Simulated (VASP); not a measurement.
# Nd4O (Cmmm) in VASP: relaxation of cell and atoms with PBE

Aim: the relaxation of cell and atoms of Nd4O with PBE.

Everything below comes from runs of VASP 6.6.1. Logs are shortened: lines on timing, memory, paths and dates and some standing lists are left out, and cuts for length are marked.

## (1) The cell of the first run

The structure is orthorhombic, space group Cmmm (No. 65). The conventional cell has a = 7.362 Å, b = 10.571 Å, c = 3.690 Å, α = 90.00°, β = 90.00°, γ = 90.00°. Nd (site symmetry 2mm) has 2 O at 2.52 Å and 7 Nd at 3.42 to 3.69 Å within 3.7 Å. Within 3.3 Å of Nd (site symmetry m2m) lie 1 O at 2.51 Å. O (site symmetry mmm) has 6 Nd at 2.51 to 2.52 Å within 3.3 Å.

The cell was generated, and may not be a known phase.

## (2) Relaxation of cell and atoms, PBE

File INCAR:

```
  PREC = Accurate
  ENCUT = 600
  EDIFF = 1E-7
  ISMEAR = 0
  SIGMA = 0.1
  LREAL = F
  LASPH = T
  NELM = 200
  ALGO = Normal
  ISIF = 3
  LWAVE = F
  LCHARG = F
  GGA = PE
  IBRION = 2
  NSW = 100
  EDIFFG = -0.01
  GGA_COMPAT = F
  NELMIN = 4
  LMAXMIX = 6
```

File KPOINTS:

```
regular mesh
0
Gamma
  6 6 10
```

File POSCAR:

```
Nd4O
1.0
    3.6810482261     -5.2854170480      0.0000000000
    3.6810482261      5.2854170480      0.0000000000
    0.0000000000      0.0000000000      3.6900409046
Nd O
4 1
Direct
    0.7677024570      0.7677024570      0.5000000000
    0.2322975430      0.2322975430      0.5000000000
    0.7630093981      0.2369906019      0.0000000000
    0.2369906019      0.7630093981      0.0000000000
    0.0000000000      0.0000000000      0.0000000000
```

Potentials or basis: VASP PAW PBE potentials, release 64 (Nd_3, O), 4f in core.

The run is started by

```sh
$ cat potpaw_PBE.64/Nd_3/POTCAR potpaw_PBE.64/O/POTCAR > POTCAR
$ mpirun -np 1 vasp_std > vasp.out
```

OUTCAR:

```text
PREC = Accurate
   ENCUT = 600
   EDIFF = 1E-7
   ISMEAR = 0
   LREAL = F
   LASPH = T
   NELM = 200
   ISIF = 3
   GGA = PE
   IBRION = 2
   NSW = 100
   EDIFFG = -0.01
   NELMIN = 4

 ion  position               nearest neighbor table
   1  0.768  0.768  0.500-   5 2.52   5 2.52   2 3.42   3 3.55   3 3.55   4 3.55   4 3.55
   2  0.232  0.232  0.500-   5 2.52   5 2.52   1 3.42   3 3.55   3 3.55   4 3.55   4 3.55
   3  0.763  0.237  0.000-   5 2.51   2 3.55   1 3.55   1 3.55   2 3.55   4 3.69   4 3.69
   4  0.237  0.763  0.000-   5 2.51   2 3.55   1 3.55   1 3.55   2 3.55   3 3.69   3 3.69
   5  0.000  0.000  0.000-   3 2.51   4 2.51   1 2.52   2 2.52   1 2.52   2 2.52

  LATTYP: Found a base centered orthorhombic cell.
 ALAT       =     7.3620964522
 B/A-ratio  =     1.4358456405
 C/A-ratio  =     0.5012214834

  Lattice vectors:

 A1 = (   3.6810482261,  -5.2854170480,   0.0000000000)
 A2 = (   3.6810482261,   5.2854170480,   0.0000000000)
 A3 = (   0.0000000000,   0.0000000000,   3.6900409046)

Analysis of symmetry for initial positions (statically):
=====================================================================
 Subroutine PRICEL returns:
 Original cell was already a primitive cell.

 Routine SETGRP: Setting up the symmetry group for a
 base centered orthorhombic supercell.

 Subroutine GETGRP returns: Found  8 space group operations
 (whereof  8 operations were pure point group operations)
 out of a pool of  8 trial point group operations.

The static configuration has the point symmetry D_2h.

Analysis of symmetry for dynamics (positions and initial velocities):
=====================================================================
 Subroutine PRICEL returns:
 Original cell was already a primitive cell.

 Routine SETGRP: Setting up the symmetry group for a
 base centered orthorhombic supercell.

 Subroutine GETGRP returns: Found  8 space group operations
 (whereof  8 operations were pure point group operations)
 out of a pool of  8 trial point group operations.

The dynamic configuration has the point symmetry D_2h.

 Subroutine INISYM returns: Found  8 space group operations
 (whereof  8 operations are pure point group operations),
 and found     1 'primitive' translations

----------------------------------------------------------------------------------------

                                     Primitive cell

  volume of cell :     143.5859

  direct lattice vectors                    reciprocal lattice vectors
     3.681048226 -5.285417048  0.000000000     0.135830875 -0.094599914  0.000000000
     3.681048226  5.285417048  0.000000000     0.135830875  0.094599914  0.000000000
     0.000000000  0.000000000  3.690040905     0.000000000  0.000000000  0.270999706

  length of vectors
     6.440943208  6.440943208  3.690040905     0.165526947  0.165526947  0.270999706

  position of ions in fractional coordinates (direct lattice)
     0.767702457  0.767702457  0.500000000
     0.232297543  0.232297543  0.500000000
     0.763009398  0.236990602  0.000000000
     0.236990602  0.763009398  0.000000000
     0.000000000  0.000000000  0.000000000

  ion indices of the primitive-cell ions
   primitive index   ion index
                 1           1
                 2           2
                 3           3
                 4           4
                 5           5

----------------------------------------------------------------------------------------

 KPOINTS: regular mesh

Automatic generation of k-mesh.
 Grid dimensions read from file:
 generate k-points for:    6    6   10

 Generating k-lattice:

  Cartesian coordinates                     Fractional coordinates (reciprocal lattice)
     0.022638479 -0.015766652  0.000000000     0.166666667  0.000000000  0.000000000
     0.022638479  0.015766652  0.000000000     0.000000000  0.166666667  0.000000000
     0.000000000  0.000000000  0.027099971     0.000000000  0.000000000  0.100000000

  Length of vectors
     0.027587825  0.027587825  0.027099971

  Shift w.r.t. Gamma in fractional coordinates (k-lattice)
     0.000000000  0.000000000  0.000000000

 Subroutine IBZKPT returns following result:
 ===========================================

 Found     78 irreducible k-points:

 Following reciprocal coordinates:
            Coordinates               Weight
  0.000000  0.000000  0.000000      1.000000
  0.166667 -0.000000  0.000000      4.000000
  0.333333 -0.000000  0.000000      4.000000
  0.500000 -0.000000  0.000000      2.000000
  0.166667  0.166667  0.000000      2.000000
  0.333333  0.166667  0.000000      4.000000
[... 16 lines left out ...]
  0.333333  0.333333  0.100000      4.000000
  0.500000  0.333333  0.100000      8.000000
 [... further k-points ...]
   k-points           NKPTS =     78   k-points in BZ     NKDIM =     78   number of bands    NBANDS=     30
   number of dos      NEDOS =    301   number of ions     NIONS =      5
   total plane-waves  NPLWV =  87480
   dimension x,y,z NGX =    54 NGY =   54 NGZ =   30
   dimension x,y,z NGXF=   108 NGYF=  108 NGZF=   60
   ions per type =               4   1
   NGX,Y,Z   is equivalent  to a cutoff of  13.94, 13.94, 13.52 a.u.
   NGXF,Y,Z  is equivalent  to a cutoff of  27.88, 27.88, 27.03 a.u.
 SYSTEM =  unknown system
   PREC   = accura    normal or accurate (medium, high low for compatibility)
   ISTART =      0    job   : 0-new  1-cont  2-samecut
   ICHARG =      2    charge: 1-file 2-atom 10-const
   ISPIN  =      1    spin polarized calculation?
   LNONCOLLINEAR =      F non collinear calculations
   LSORBIT =      F    spin-orbit coupling
   LASPH  =      T    aspherical Exc in radial PAW
   ENCUT  =  600.0 eV  44.10 Ry    6.64 a.u.  12.86 12.86  7.37*2*pi/ulx,y,z
   NELM   =    200;   NELMIN=  4; NELMDL= -5     # of ELM steps
   EDIFF  = 0.1E-06   stopping-criterion for ELM
   LREAL  =      F    real-space projection
   EDIFFG = -.1E-01   stopping-criterion for IOM
   NSW    =    100    number of steps for IOM
   IBRION =      2    ionic relax: 0-MD 1-quasi-New 2-CG
   NFREE  =      1    steps in history (QN), initial steepest desc. (CG)
   ISIF   =      3    stress and relaxation
   ISYM   =      2    0-nonsym 1-usesym 2-fastsym
   POTIM  = 0.5000    time-step for ionic-motion
   TEBEG  =    0.0;   TEEND  =   0.0 temperature during run
   PSTRESS=    0.0 pullay stress
   NELECT =      50.0000    total number of electrons
   NUPDOWN=      -1.0000    fix difference up-down
   EMIN   =  10.00;   EMAX   =-10.00  energy-range for DOS
   EFERMI =   0.00;   METHOD = LEGACY
   ISMEAR =     0;   SIGMA  =   0.10  broadening in eV -4-tet -1-fermi 0-gaus
   EFERMI_NEDOS =   21; number of points for ismear=-14 and -15
   IALGO  =     38    algorithm
   IMIX   =      4    mixing-type and parameters
     AMIX     =   0.40;   BMIX     =  1.00
     AMIX_MAG =   1.60;   BMIX_MAG =  1.00
  volume/ion in A,a.u.               =      28.72       193.79
  Fermi-wavevector in a.u.,A,eV,Ry     =   1.151757  2.176505 18.048729  1.326544
  Thomas-Fermi vector in A             =   2.288413
   LORBIT       =      0    0 simple, 1 ext, 2 COOP (PROOUT), +10 PAW based schemes
   GGA     = PE    functional components
   LHFCALC =     F    Hartree Fock is set to
   AEXX    =    0.0000 exact exchange contribution
   IVDW    =     0    specifies the selected vdW correction
   LEPSILON=     F    determine dielectric tensor
   LRPA    =     F    only Hartree local field effects (RPA)
 conjugate gradient relaxation of ions
 non-spin polarized calculation
 Gauss-broadening in eV      SIGMA  =   0.10
  energy-cutoff  :      600.00
  volume of cell :      143.59
 maximum number of plane-waves:      4821
 NGX is ok and might be reduce to    54
   NGX = 25   NGY = 25   NGZ = 15

--------------------------------------- Ionic step        1  -------------------------------------------

 number of electron      49.9999996 magnetization

 Free energy of the ion-electron system (eV)
  ---------------------------------------------------
  ext. energy  EPLUGINS =         0.00000000
  ---------------------------------------------------
  free energy    TOTEN  =       -28.92858773 eV

  energy without entropy =      -28.89302321  energy(sigma->0) =      -28.91080547

------------------------ aborting loop because EDIFF is reached ----------------------------------------

  FORCE on cell =-STRESS in cart. coord.  units (eV):
  Direction    XX          YY          ZZ          XY          YZ          ZX
  --------------------------------------------------------------------------------------
  -------------------------------------------------------------------------------------
  Total        0.1885559      0.4375379      0.1436442     -0.0000000      0.0000000      0.0000000
  in kB        2.1039658      4.8821856      1.6028270     -0.0000000      0.0000000      0.0000000
  external PRESSURE =       2.8629928 kB  Pullay stress =       0.0000000 kB
[... 98 lines left out ...]
  FREE ENERGIE OF THE ION-ELECTRON SYSTEM (eV)
  ---------------------------------------------------
  free  energy   TOTEN  =       -28.9298599625 eV

  energy  without entropy=      -28.8943146941  energy(sigma->0) =      -28.91208733

[... ionic steps 4 to 7 ...]

--------------------------------------- Ionic step        8  -------------------------------------------

 number of electron      49.9999996 magnetization

------------------------ aborting loop because EDIFF is reached ----------------------------------------

  FORCE on cell =-STRESS in cart. coord.  units (eV):
  Direction    XX          YY          ZZ          XY          YZ          ZX
  --------------------------------------------------------------------------------------
  -------------------------------------------------------------------------------------
  Total        0.0406977     -0.0099046     -0.0339804      0.0000000      0.0000000      0.0000000
  in kB        0.4528079     -0.1101998     -0.3780705      0.0000000      0.0000000      0.0000000
  external PRESSURE =      -0.0118208 kB  Pullay stress =       0.0000000 kB
[... 63 lines left out ...]
  energy  without entropy=      -28.8955068663  energy(sigma->0) =      -28.91326692

--------------------------------------- Ionic step       10  -------------------------------------------

 number of electron      49.9999996 magnetization

 Free energy of the ion-electron system (eV)
  ---------------------------------------------------
  ext. energy  EPLUGINS =         0.00000000
  ---------------------------------------------------
  free energy    TOTEN  =       -28.93107050 eV

  energy without entropy =      -28.89557286  energy(sigma->0) =      -28.91332168

 E-fermi :   3.5632     XC(G=0):  -9.8372

 val. band max:        3.5601216558   @ k =  -0.3333   0.1667   0.4000
 cond. band min:       3.5640772433   @ k =  -0.1667   0.1667   0.3000
 fundamental gap:      0.0039555875
 Fermi energy:         3.5631517654

 k-point     1 :       0.0000    0.0000    0.0000
  band No.  band energies     occupation
      1     -34.3548      2.00000
      2     -34.2402      2.00000
      3     -34.1830      2.00000
      4     -34.1722      2.00000
      5     -17.1831      2.00000
      6     -15.9467      2.00000
[... 781 lines left out ...]
     29       4.9116      0.00000
     30       5.4697      0.00000

 [... further k-points ...]

------------------------ aborting loop because EDIFF is reached ----------------------------------------

  FORCE on cell =-STRESS in cart. coord.  units (eV):
  Direction    XX          YY          ZZ          XY          YZ          ZX
  --------------------------------------------------------------------------------------
  -------------------------------------------------------------------------------------
  Total        0.0258803      0.0049649     -0.0034732     -0.0000000      0.0000000      0.0000000
  in kB        0.2879560      0.0552423     -0.0386446     -0.0000000      0.0000000      0.0000000
  external PRESSURE =       0.1015179 kB  Pullay stress =       0.0000000 kB
[... 20 lines left out ...]
  FREE ENERGIE OF THE ION-ELECTRON SYSTEM (eV)
  ---------------------------------------------------
  free  energy   TOTEN  =       -28.9310705040 eV

  energy  without entropy=      -28.8955728561  energy(sigma->0) =      -28.91332168

 reached required accuracy - stopping structural energy minimisation
```

Wall time 28 min (1 thread of Intel Xeon 6975P-C (Granite Rapids), shared host); peak memory 0.5 GiB.

Results:

- Free energy: -28.9311 eV
- Relaxed volume: 28.80 Å³/atom
- Relaxed cell: a = 6.474 Å, b = 6.474 Å, c = 3.683 Å, α = 90.00°, β = 90.00°, γ = 111.12°
- Space group after relaxing (to 0.1 Å): Cmmm (No. 65)
- Energy gained by relaxing: 0.5 meV/atom
- Ionic steps: 10
- Pressure after relaxing: 0.0 GPa
- Largest force after relaxing: 0.005 eV/Å
- Band gap on the k mesh: zero (bands 25 and 26 overlap by 0.69 eV)

Forces on the atoms (eV/Å):
```
Nd  -0.001  0.000  0.000
Nd   0.001  0.000  0.000
Nd   0.000 -0.005  0.000
Nd   0.000  0.005  0.000
O    0.000  0.000  0.000
```

Step by step:
```csv
step,energy change (eV),largest force (eV/Å),pressure (GPa),volume (Å³)
1,0.0000,0.0806,0.29,143.59
2,-0.0012,0.0121,-0.18,144.65
3,-0.0013,0.0258,-0.09,144.44
4,-0.0017,0.0204,-0.06,144.29
5,-0.0021,0.0218,0.02,143.94
6,-0.0022,0.0221,0.00,143.98
7,-0.0023,0.0226,-0.04,144.09
8,-0.0024,0.0149,0.00,144.00
9,-0.0024,0.0079,0.04,143.92
10,-0.0025,0.0049,0.01,144.00
```

Final structure:
```
Nd O
1.0
     3.66146   -5.33936    0.00000
     3.66146    5.33936    0.00000
     0.00000    0.00000    3.68281
Nd O
4 1
Direct
  0.76569 0.76569 0.50000
  0.23431 0.23431 0.50000
  0.76360 0.23640 0.00000
  0.23640 0.76360 0.00000
  0.00000 0.00000 0.00000
```

Caveat: spin-orbit coupling is left out, which moves the levels of the heavy elements; the 4f electrons are frozen in the core, so they carry no moment and show no levels; the run has no spin polarisation. With open d or f shells a metallic result of PBE can be an artefact of self-interaction; +U or a hybrid may open a gap.
